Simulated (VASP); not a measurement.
# MgO in VASP: notebook

The runs below take MgO through single point, with LDA.

All numbers are computed with VASP 6.6.1; they aren't measurements. Logs are shortened: lines on timing, memory, paths and dates and some standing lists are left out, and cuts for length are marked.

### 1 The cell of the first run

The cell holds a slab with vacuum, 2 atoms: a = 3.124 Å, b = 3.124 Å, c = 28.000 Å, α = 90.00°, β = 90.00°, γ = 120.00°.

### 2 Single point, LDA

Input file INCAR:

```
PREC = Accurate
ENCUT = 520
EDIFF = 1E-6
ISMEAR = 0
SIGMA = 0.02
LREAL = F
LASPH = T
NELM = 120
ALGO = Normal
ISIF = 2
LWAVE = F
LCHARG = F
LDIPOL = T
IDIPOL = 3
DIPOL = 0.5 0.5 0.500
NBANDS = 11
GGA_COMPAT = F
NELMDL = -8
```

Input file KPOINTS:

```
regular mesh
0
Gamma
  9 9 1
```

Input file POSCAR:

```
MgO
1.0
    3.1240000000      0.0000000000      0.0000000000
   -1.5620000000      2.7054633614      0.0000000000
    0.0000000000      0.0000000000     28.0000000000
Mg O
1 1
Direct
    0.3333333333      0.6666666667      0.5000000000
    0.6666666667      0.3333333333      0.5000000000
```

Potentials or basis: VASP PAW LDA potentials, release 64 (Mg, O).

Run with:

```bash
cat potpaw_LDA.64/Mg/POTCAR potpaw_LDA.64/O/POTCAR > POTCAR
mpirun -np 1 vasp_std > vasp.out
```

OUTCAR:

```text
PREC = Accurate
   ENCUT = 520
   EDIFF = 1E-6
   ISMEAR = 0
   LREAL = F
   LASPH = T
   NELM = 120
   ISIF = 2
   NELMDL = -8

 ion  position               nearest neighbor table
   1  0.333  0.667  0.500-   2 1.80   2 1.80   2 1.80
   2  0.667  0.333  0.500-   1 1.80   1 1.80   1 1.80

  LATTYP: Found a hexagonal cell.
 ALAT       =     3.1240000000
 C/A-ratio  =     8.9628681178

  Lattice vectors:

 A1 = (   3.1240000000,   0.0000000000,   0.0000000000)
 A2 = (  -1.5620000000,   2.7054633614,   0.0000000000)
 A3 = (   0.0000000000,   0.0000000000,  28.0000000000)

Analysis of symmetry for initial positions (statically):
=====================================================================
 Subroutine PRICEL returns:
 Original cell was already a primitive cell.

 Routine SETGRP: Setting up the symmetry group for a
 hexagonal supercell.

 Subroutine GETGRP returns: Found 12 space group operations
 (whereof 12 operations were pure point group operations)
 out of a pool of 24 trial point group operations.

The static configuration has the point symmetry D_3h.

Analysis of symmetry for dynamics (positions and initial velocities):
=====================================================================
 Subroutine PRICEL returns:
 Original cell was already a primitive cell.

 Routine SETGRP: Setting up the symmetry group for a
 hexagonal supercell.

 Subroutine GETGRP returns: Found 12 space group operations
 (whereof 12 operations were pure point group operations)
 out of a pool of 24 trial point group operations.

The dynamic configuration has the point symmetry D_3h.

 Subroutine INISYM returns: Found 12 space group operations
 (whereof 12 operations are pure point group operations),
 and found     1 'primitive' translations

----------------------------------------------------------------------------------------

                                     Primitive cell

  volume of cell :     236.6523

  direct lattice vectors                    reciprocal lattice vectors
     3.124000000  0.000000000  0.000000000     0.320102433  0.184811226  0.000000000
    -1.562000000  2.705463361  0.000000000     0.000000000  0.369622451  0.000000000
     0.000000000  0.000000000 28.000000000     0.000000000  0.000000000  0.035714286

  length of vectors
     3.124000000  3.124000000 28.000000000     0.369622451  0.369622451  0.035714286

  position of ions in fractional coordinates (direct lattice)
     0.333333333  0.666666667  0.500000000
     0.666666667  0.333333333  0.500000000

  ion indices of the primitive-cell ions
   primitive index   ion index
                 1           1
                 2           2

----------------------------------------------------------------------------------------

 KPOINTS: regular mesh

Automatic generation of k-mesh.
 Grid dimensions read from file:
 generate k-points for:    9    9    1

 Generating k-lattice:

  Cartesian coordinates                     Fractional coordinates (reciprocal lattice)
     0.035566937  0.020534581  0.000000000     0.111111111  0.000000000  0.000000000
     0.000000000  0.041069161  0.000000000     0.000000000  0.111111111  0.000000000
     0.000000000  0.000000000  0.035714286     0.000000000  0.000000000  1.000000000

  Length of vectors
     0.041069161  0.041069161  0.035714286

  Shift w.r.t. Gamma in fractional coordinates (k-lattice)
     0.000000000  0.000000000  0.000000000

 Subroutine IBZKPT returns following result:
 ===========================================

 Found     12 irreducible k-points:

 Following reciprocal coordinates:
            Coordinates               Weight
  0.000000  0.000000  0.000000      1.000000
  0.111111 -0.000000  0.000000      6.000000
  0.222222  0.000000  0.000000      6.000000
  0.333333 -0.000000  0.000000      6.000000
  0.444444  0.000000  0.000000      6.000000
  0.111111  0.111111  0.000000      6.000000
  0.222222  0.111111  0.000000     12.000000
  0.333333  0.111111  0.000000     12.000000
  0.444444  0.111111  0.000000      6.000000
  0.222222  0.222222  0.000000      6.000000
  0.333333  0.222222  0.000000     12.000000
  0.333333  0.333333  0.000000      2.000000
   k-points           NKPTS =     12   k-points in BZ     NKDIM =     12   number of bands    NBANDS=     11
   number of dos      NEDOS =    301   number of ions     NIONS =      2
   total plane-waves  NPLWV = 120960
   dimension x,y,z NGX =    24 NGY =   24 NGZ =  210
   dimension x,y,z NGXF=    48 NGYF=   48 NGZF=  420
   ions per type =               1   1
   NGX,Y,Z   is equivalent  to a cutoff of  12.77, 12.77, 12.47 a.u.
   NGXF,Y,Z  is equivalent  to a cutoff of  25.54, 25.54, 24.94 a.u.
 SYSTEM =  unknown system
   PREC   = accura    normal or accurate (medium, high low for compatibility)
   ISTART =      0    job   : 0-new  1-cont  2-samecut
   ICHARG =      2    charge: 1-file 2-atom 10-const
   ISPIN  =      1    spin polarized calculation?
   LNONCOLLINEAR =      F non collinear calculations
   LSORBIT =      F    spin-orbit coupling
   LASPH  =      T    aspherical Exc in radial PAW
   ENCUT  =  520.0 eV  38.22 Ry    6.18 a.u.   5.81  5.81 52.06*2*pi/ulx,y,z
   NELM   =    120;   NELMIN=  2; NELMDL= -8     # of ELM steps
   EDIFF  = 0.1E-05   stopping-criterion for ELM
   LREAL  =      F    real-space projection
   EDIFFG = 0.1E-04   stopping-criterion for IOM
   NSW    =      0    number of steps for IOM
   IBRION =     -1    ionic relax: 0-MD 1-quasi-New 2-CG
   NFREE  =      0    steps in history (QN), initial steepest desc. (CG)
   ISIF   =      2    stress and relaxation
   ISYM   =      2    0-nonsym 1-usesym 2-fastsym
   POTIM  = 0.5000    time-step for ionic-motion
   TEBEG  =    0.0;   TEEND  =   0.0 temperature during run
   PSTRESS=    0.0 pullay stress
   NELECT =       8.0000    total number of electrons
   NUPDOWN=      -1.0000    fix difference up-down
   EMIN   =  10.00;   EMAX   =-10.00  energy-range for DOS
   EFERMI =   0.00;   METHOD = LEGACY
   ISMEAR =     0;   SIGMA  =   0.02  broadening in eV -4-tet -1-fermi 0-gaus
   EFERMI_NEDOS =   21; number of points for ismear=-14 and -15
   IALGO  =     38    algorithm
   IMIX   =      4    mixing-type and parameters
     AMIX     =   0.40;   BMIX     =  1.00
     AMIX_MAG =   1.60;   BMIX_MAG =  1.00
  volume/ion in A,a.u.               =     118.33       798.50
  Fermi-wavevector in a.u.,A,eV,Ry     =   0.529340  1.000307  3.812362  0.280201
  Thomas-Fermi vector in A             =   1.551391
   LORBIT       =      0    0 simple, 1 ext, 2 COOP (PROOUT), +10 PAW based schemes
   GGA     = CA    functional components
   LHFCALC =     F    Hartree Fock is set to
   AEXX    =    0.0000 exact exchange contribution
   IVDW    =     0    specifies the selected vdW correction
   LEPSILON=     F    determine dielectric tensor
   LRPA    =     F    only Hartree local field effects (RPA)
 non-spin polarized calculation
 Gauss-broadening in eV      SIGMA  =   0.02
  energy-cutoff  :      520.00
  volume of cell :      236.65
 maximum number of plane-waves:      6414
 NGX is ok and might be reduce to    24
   NGX = 11   NGY = 11   NGZ =105

 number of electron       7.9999990 magnetization

 dipolmoment           0.000000      0.000000     -0.000000 electrons x Angstroem

 Free energy of the ion-electron system (eV)
  ---------------------------------------------------
  ext. energy  EPLUGINS =         0.00000000
  ---------------------------------------------------
  free energy    TOTEN  =       -11.91867793 eV

  energy without entropy =      -11.91867793  energy(sigma->0) =      -11.91867793

 E-fermi :  -5.2569     XC(G=0):  -1.4517

 val. band max:       -5.4125091227   @ k =   0.3333   0.3333   0.0000
 cond. band min:      -1.6165382132   @ k =   0.0000   0.0000   0.0000
 fundamental gap:      3.7959709095
 Fermi energy:        -5.2568898738

 k-point     1 :       0.0000    0.0000    0.0000
  band No.  band energies     occupation
      1     -20.6325      2.00000
      2      -6.5659      2.00000
      3      -5.6135      2.00000
      4      -5.6135      2.00000
      5      -1.6165      0.00000
      6       0.0822      0.00000
      7       0.6403      0.00000
      8       0.9611      0.00000
      9       1.0684      0.00000
     10       1.8373      0.00000
     11       1.9789      0.00000

 k-point     2 :       0.1111   -0.0000    0.0000
  band No.  band energies     occupation
      1     -20.5654      2.00000
      2      -6.4609      2.00000
      3      -5.9729      2.00000
      4      -5.6370      2.00000
      5      -1.2387      0.00000
      6       0.2770      0.00000
      7       0.8963      0.00000
      8       1.2036      0.00000
      9       1.3353      0.00000
     10       2.0663      0.00000
     11       2.2524      0.00000

 k-point     3 :       0.2222    0.0000    0.0000
  band No.  band energies     occupation
      1     -20.3910      2.00000
      2      -6.7220      2.00000
      3      -6.1798      2.00000
      4      -5.6953      2.00000
      5      -0.3114      0.00000
      6       0.8306      0.00000
      7       1.6609      0.00000
      8       1.9322      0.00000
      9       2.1171      0.00000
     10       2.7520      0.00000
     11       3.0445      0.00000

 k-point     4 :       0.3333   -0.0000    0.0000
  band No.  band energies     occupation
      1     -20.1840      2.00000
      2      -7.4232      2.00000
      3      -5.8289      2.00000
      4      -5.7597      2.00000
      5       0.9739      0.00000
      6       1.6419      0.00000
      7       2.9292      0.00000
      8       3.1478      0.00000
      9       3.3824      0.00000
     10       3.8860      0.00000
     11       4.2940      0.00000

 k-point     5 :       0.4444    0.0000    0.0000
  band No.  band energies     occupation
      1     -20.0434      2.00000
      2      -7.8310      2.00000
      3      -5.8008      2.00000
      4      -5.5778      2.00000
      5       2.4606      0.00000
      6       2.5302      0.00000
      7       4.2822      0.00000
      8       4.7025      0.00000
      9       4.7259      0.00000
     10       5.1252      0.00000
     11       5.1613      0.00000

 k-point     6 :       0.1111    0.1111    0.0000
  band No.  band energies     occupation
      1     -20.4446      2.00000
      2      -6.4858      2.00000
      3      -6.2675      2.00000
      4      -5.7101      2.00000
      5      -0.5956      0.00000
      6       0.6519      0.00000
      7       1.4066      0.00000
      8       1.6893      0.00000
      9       1.8595      0.00000
     10       2.5240      0.00000
     11       2.7855      0.00000

 k-point     7 :       0.2222    0.1111    0.0000
  band No.  band energies     occupation
      1     -20.2532      2.00000
      2      -7.1233      2.00000
      3      -5.9491      2.00000
      4      -5.8474      2.00000
      5       0.4986      0.00000
      6       1.3425      0.00000
      7       2.4230      0.00000
      8       2.6631      0.00000
      9       2.8840      0.00000
     10       3.4392      0.00000
     11       3.8113      0.00000

 k-point     8 :       0.3333    0.1111    0.0000
  band No.  band energies     occupation
      1     -20.0783      2.00000
      2      -7.6066      2.00000
      3      -5.9726      2.00000
      4      -5.6427      2.00000
      5       1.9323      0.00000
      6       2.2187      0.00000
      7       3.9414      0.00000
      8       4.1176      0.00000
      9       4.3743      0.00000
     10       4.7737      0.00000
     11       5.0955      0.00000

 k-point     9 :       0.4444    0.1111    0.0000
  band No.  band energies     occupation
      1     -20.0073      2.00000
      2      -7.7841      2.00000
      3      -6.0225      2.00000
      4      -5.5136      2.00000
      5       2.8036      0.00000
      6       3.4491      0.00000
      7       3.7538      0.00000
      8       4.9617      0.00000
      9       5.9180      0.00000
     10       5.9680      0.00000
     11       6.1024      0.00000

 k-point    10 :       0.2222    0.2222    0.0000
  band No.  band energies     occupation
      1     -20.0927      2.00000
      2      -7.4027      2.00000
      3      -6.1826      2.00000
      4      -5.6702      2.00000
      5       1.7406      0.00000
      6       2.1310      0.00000
      7       3.6902      0.00000
      8       3.8863      0.00000
      9       4.1413      0.00000
     10       4.5939      0.00000
     11       5.0314      0.00000

 k-point    11 :       0.3333    0.2222    0.0000
  band No.  band energies     occupation
      1     -19.9857      2.00000
      2      -7.4977      2.00000
      3      -6.4807      2.00000
      4      -5.4777      2.00000
      5       3.0751      0.00000
      6       3.2865      0.00000
      7       4.7928      0.00000
      8       5.2971      0.00000
      9       5.4569      0.00000
     10       5.6854      0.00000
     11       5.8494      0.00000

 k-point    12 :       0.3333    0.3333    0.0000
  band No.  band energies     occupation
      1     -19.9493      2.00000
      2      -7.1887      2.00000
      3      -6.9563      2.00000
      4      -5.4125      2.00000
      5       3.9745      0.00000
      6       4.4829      0.00000
      7       4.5330      0.00000
      8       4.5592      0.00000
      9       6.0339      0.00000
     10       6.7938      0.00000
     11       7.4188      0.00000

------------------------ aborting loop because EDIFF is reached ----------------------------------------

 vacuum level on the upper side and lower side of the slab       (xc-potential included)        -0.010        -0.010

  FORCE on cell =-STRESS in cart. coord.  units (eV):
  Direction    XX          YY          ZZ          XY          YZ          ZX
  --------------------------------------------------------------------------------------
  -------------------------------------------------------------------------------------
  Total        3.4716719      3.4716719     -0.0218914      0.0000000      0.0000000      0.0000000
  in kB       23.5038246     23.5038246     -0.1482086      0.0000000      0.0000000      0.0000000
  external PRESSURE =      15.6198136 kB  Pullay stress =       0.0000000 kB

 VOLUME and BASIS-vectors are now :
 -----------------------------------------------------------------------------
  energy-cutoff  :      520.00
  volume of cell :      236.65
      direct lattice vectors                 reciprocal lattice vectors
     3.124000000  0.000000000  0.000000000     0.320102433  0.184811226  0.000000000
    -1.562000000  2.705463361  0.000000000     0.000000000  0.369622451  0.000000000
     0.000000000  0.000000000 28.000000000     0.000000000  0.000000000  0.035714286

 POSITION                                       TOTAL-FORCE (eV/Angst)
 -----------------------------------------------------------------------------------
     -0.00000      1.80364     14.00000        -0.000000      0.000000      0.000000
      1.56200      0.90182     14.00000         0.000000      0.000000      0.000000
 -----------------------------------------------------------------------------------
    total drift:                               -0.000000      0.000000      0.000000

  FREE ENERGIE OF THE ION-ELECTRON SYSTEM (eV)
  ---------------------------------------------------
  free  energy   TOTEN  =       -11.9186779318 eV

  energy  without entropy=      -11.9186779318  energy(sigma->0) =      -11.91867793

 vacuum level on the upper side and lower side of the slab         0.631         0.631
```

Wall time 98 s (1 thread of Intel Xeon (Emerald Rapids), shared host); peak memory 0.26 GiB.

Results:

| Property | Result |
| --- | --- |
| Free energy | -11.9187 eV |
| Band gap on the k mesh | 3.80 eV (least direct gap 4.00 eV) |

### 3 Single point, LDA

This run uses another cell than the first one.

Input file INCAR:

```
SYSTEM = MgO
PREC = Accurate ; ENCUT = 520
EDIFF = 1E-6 ; ISMEAR = 0
SIGMA = 0.02 ; LREAL = .FALSE.
LASPH = .TRUE. ; NELM = 120
ALGO = Normal ; ISIF = 2
LWAVE = .FALSE. ; LCHARG = .TRUE.
LDIPOL = .TRUE. ; IDIPOL = 3
DIPOL = 0.5 0.5 0.500 ; GGA = CA
LELF = .TRUE. ; LVHAR = .TRUE.
LVACPOTAV = .TRUE. ; NBANDS = 11
GGA_COMPAT = .FALSE. ; NELMDL = -8
```

Input file KPOINTS:

```
Automatic mesh
0
G
  9 9 1
  0 0 0
```

Input file POSCAR:

```
MgO
1.0
    3.2490000000      0.0000000000      0.0000000000
   -1.6245000000      2.8137165369      0.0000000000
    0.0000000000      0.0000000000     28.0000000000
Mg O
1 1
Direct
    0.3333333333      0.6666666667      0.5000000000
    0.6666666667      0.3333333333      0.5000000000
```

Potentials or basis: VASP PAW LDA potentials, release 64 (Mg, O).

Run with:

```bash
cat potpaw_LDA.64/Mg/POTCAR potpaw_LDA.64/O/POTCAR > POTCAR
mpirun -np 1 vasp_std > vasp.out
```

Wall time 61 s (1 thread of Intel Xeon 8481C, shared host); peak memory 0.27 GiB.

Results (log left out):

```
Free energy                            : -12.0473 eV
Band gap on the k mesh                 : 3.51 eV (least direct gap 3.82 eV)
Ionisation potential of the upper face : 5.95 eV
```

Levels at points of the mesh, in eV from the valence-band top:
```tsv
k point	band 1	band 2	band 3	band 4	band 5	band 6	band 7	band 8
(0.00, 0.00, 0.00)	-15.09	-1.02	-0.31	-0.31	3.51	5.35	5.94	6.26
```

### 4 Single point, LDA

This run uses another cell than the first one.

Input file INCAR:

```
ALGO = Normal
DIPOL = 0.5 0.5 0.500
EDIFF = 1E-6
ENCUT = 520
GGA_COMPAT = False
IDIPOL = 3
ISIF = 2
ISMEAR = 0
LASPH = True
LCHARG = False
LDIPOL = True
LREAL = False
LWAVE = False
NBANDS = 11
NELM = 120
NELMDL = -8
PREC = Accurate
SIGMA = 0.02
```

Input file KPOINTS:

```
k-points
0
Gamma
  9 9 1
```

POSCAR is that of step 3.

Run with:

```bash
cat potpaw_LDA.64/Mg/POTCAR potpaw_LDA.64/O/POTCAR > POTCAR
mpirun -np 1 vasp_std > vasp.out
```

Wall time 40 s (1 thread of Intel Xeon 8481C, shared host); peak memory 0.27 GiB.

The run converged. Its results:

```
Free energy            : -12.0473 eV
Band gap on the k mesh : 3.51 eV (least direct gap 3.82 eV)
```

Levels at points of the mesh, in eV from the valence-band top:
```csv
k point,band 1,band 2,band 3,band 4,band 5,band 6,band 7,band 8,band 9
"(0.00, 0.00, 0.00)",-15.09,-1.02,-0.31,-0.31,3.51,5.35,5.94,6.26,6.34
```

### 5 Single point, LDA

This run uses another cell than the first one.

Input file INCAR:

```
SYSTEM = MgO
PREC     = Accurate       ! precision mode
ENCUT    = 520            ! plane-wave cutoff, eV
EDIFF    = 1E-6           ! SCF threshold, eV
ISMEAR   = 0              ! smearing method
SIGMA    = 0.02           ! smearing width, eV
LREAL    = .False.        ! projectors in reciprocal space
LASPH    = .True.         ! aspherical terms in the spheres
NELM     = 120            ! most SCF steps
ALGO     = Normal         ! electronic algorithm
ISIF     = 2              ! what is computed and relaxed
LWAVE    = .False.        ! write WAVECAR
LCHARG   = .False.        ! write CHGCAR
LDIPOL   = .True.       
IDIPOL   = 3            
DIPOL    = 0.5 0.5 0.500
NBANDS   = 11             ! bands
GGA_COMPAT= .False.      
NELMDL   = -8
```

Input file KPOINTS:

```
Automatic mesh
0
Gamma
  9 9 1
  0 0 0
```

Input file POSCAR:

```
MgO
1.0
    3.2080000000      0.0000000000      0.0000000000
   -1.6040000000      2.7782094953      0.0000000000
    0.0000000000      0.0000000000     28.0000000000
Mg O
1 1
Direct
    0.3333333333      0.6666666667      0.5000000000
    0.6666666667      0.3333333333      0.5000000000
```

Run with:

```bash
cat potpaw_LDA.64/Mg/POTCAR potpaw_LDA.64/O/POTCAR > POTCAR
mpirun -np 1 vasp_std > vasp.out
```

Wall time 34 s (1 thread of Intel Xeon 8481C, shared host); peak memory 0.26 GiB.

Results (log left out):

```
Free energy            : -12.0358 eV
Band gap on the k mesh : 3.60 eV (least direct gap 3.89 eV)
```

Levels at points of the mesh, in eV from the valence-band top:
```tsv
k point	band 2	band 3	band 4	band 5	band 6	band 7
(0.00, 0.00, 0.00)	-1.06	-0.28	-0.28	3.60	5.40	5.98
```

### 6 Overview

| cell | gap on the mesh (eV) |
| --- | --- |
| a = 3.124, b = 3.124, c = 28.000 Å, angles 90.0, 90.0, 120.0°, 2 atoms | 3.80 |
| a = 3.249, b = 3.249, c = 28.000 Å, angles 90.0, 90.0, 120.0°, 2 atoms | 3.51 |
| a = 3.208, b = 3.208, c = 28.000 Å, angles 90.0, 90.0, 120.0°, 2 atoms | 3.60 |

Alike in all rows: task single point; level LDA; potentials or basis VASP PAW LDA potentials, release 64 (Mg, O); no spin polarisation; k mesh 9 × 9 × 1; cutoff (eV) 520; smearing gaussian 0.02 eV.

Absolute energies hang on the potentials; compare differences alone.
